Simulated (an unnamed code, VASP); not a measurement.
Al9H: VASP beside the unnamed code

The input INCAR:

```
SYSTEM = Al9H
  PREC = Accurate
  ENCUT = 520
  EDIFF = 1E-6
  ISMEAR = 0
  SIGMA = 0.1
  LREAL = Auto
  LASPH = .TRUE.
  NELM = 80
  ALGO = Normal
  ISIF = 2
  LWAVE = .FALSE.
  LCHARG = .FALSE.
  LDIPOL = .TRUE.
  IDIPOL = 3
  DIPOL = 0.5 0.5 0.294
  GGA = PE
  NBANDS = 44
```

The input KPOINTS:

```
Automatic mesh
0
G
  5 3 1
  0 0 0
```

File POSCAR:

```
Al9H
1.0
    5.7086446660      0.0000000000      0.0000000000
   -1.4271611665      9.7033329366      0.0000000000
    0.0000000000      0.0000000000     22.7902708839
Al H
18 2
Direct
    0.2662242802      0.0648971207      0.1755134908
    0.7662242802      0.0648971207      0.1755134908
    0.3354843969      0.3419375876      0.2192156219
    0.8354843969      0.3419375876      0.2192156219
    0.1493364202      0.5973456810      0.2279560482
    0.6493364202      0.5973456810      0.2279560482
    0.4631884436      0.8527537744      0.2366964744
    0.9631884436      0.8527537744      0.2366964744
    0.0319869115      0.1277383811      0.2808269846
    0.5319869115      0.1277383811      0.2808269846
    0.0997952748      0.4042696946      0.3301089530
    0.5997952748      0.4042696946      0.3301089530
    0.4144272444      0.6597110304      0.3369829646
    0.9144272444      0.6597110304      0.3369829646
    0.2263180843      0.9111292163      0.3449343063
    0.7263180843      0.9111292163      0.3449343063
    0.2962616061      0.1814597108      0.3857027821
    0.7962616061      0.1814597108      0.3857027821
    0.6062804321      0.3915457330      0.4054480498
    0.6062804321      0.4578200255      0.4054480498
```

Input for the unnamed code:

```yaml
crystal:
  lattice:
    - [5.708644666, 0.0, 0.0]
    - [-1.4271611665, 9.7033329366, 0.0]
    - [0.0, 0.0, 22.7902708839]
  atoms:
    - { symbol: Al, position: [0.2662242802, 0.0648971207, 0.1755134908] }
    - { symbol: Al, position: [0.7662242802, 0.0648971207, 0.1755134908] }
    - { symbol: Al, position: [0.3354843969, 0.3419375876, 0.2192156219] }
    - { symbol: Al, position: [0.8354843969, 0.3419375876, 0.2192156219] }
    - { symbol: Al, position: [0.1493364202, 0.597345681, 0.2279560482] }
    - { symbol: Al, position: [0.6493364202, 0.597345681, 0.2279560482] }
    - { symbol: Al, position: [0.4631884436, 0.8527537744, 0.2366964744] }
    - { symbol: Al, position: [0.9631884436, 0.8527537744, 0.2366964744] }
    - { symbol: Al, position: [0.0319869115, 0.1277383811, 0.2808269846] }
    - { symbol: Al, position: [0.5319869115, 0.1277383811, 0.2808269846] }
    - { symbol: Al, position: [0.0997952748, 0.4042696946, 0.330108953] }
    - { symbol: Al, position: [0.5997952748, 0.4042696946, 0.330108953] }
    - { symbol: Al, position: [0.4144272444, 0.6597110304, 0.3369829646] }
    - { symbol: Al, position: [0.9144272444, 0.6597110304, 0.3369829646] }
    - { symbol: Al, position: [0.2263180843, 0.9111292163, 0.3449343063] }
    - { symbol: Al, position: [0.7263180843, 0.9111292163, 0.3449343063] }
    - { symbol: Al, position: [0.2962616061, 0.1814597108, 0.3857027821] }
    - { symbol: Al, position: [0.7962616061, 0.1814597108, 0.3857027821] }
    - { symbol: H, position: [0.6062804321, 0.391545733, 0.4054480498] }
    - { symbol: H, position: [0.6062804321, 0.4578200255, 0.4054480498] }
basis:
  ecutwfc: 420
kpoints:
  mp_grid: { grid: [5, 3, 1] }
hamiltonian:
  xc: pbe
scf:
  occupations: { method: gaussian, width: 0.1 }
output:
  forces: true
  eigenvalues: true
efield:
  axis: 3
  dipole_correction: true
  ramp_width: 0.04
```

Alike in both runs: task single point; functional PBE; k mesh 5 × 3 × 1; occupations gaussian, width 0.1 eV; no spin polarisation.

|  | VASP | unnamed code |
| --- | --- | --- |
| version | VASP 6.6.1 | unnamed code |
| potentials or method | VASP PAW PBE potentials, release 64 (Al, H) | scalar-relativistic, plane waves, PAW |
| plane-wave cutoff (eV) | 520 | 420 |
| valence electrons in the cell | 56 | 56 |

VASP gave:

| Item | Value |
| --- | --- |
| gap on the k mesh at the Fermi level (eV) | none |
| rms of the force components (eV/Å) | 1.144 |

**Question.** Estimate the unnamed code's values.

**Answer.** gap on the k mesh at the Fermi level (eV): none; rms of the force components (eV/Å): 1.136.

Atom by atom the forces differ by 0.008 eV/Å (rms over components). A gap of «none» marks a metal or a gap that the smearing closes.

How long it took:

- unnamed code: 13 s of wall time on 1 thread of an AMD EPYC 9R45 (Zen 5), started by `dft run input.yaml --threads 1 --pin off --max-ram 3072MiB --backend cpu --events-out ev --progress --plain --runs-dir out`.

Each time is that of a single run on a host shared with other jobs, which can slow it. A run may also have computed things that aren't shown. The unnamed code was a development build. These times show the scale of the cost.
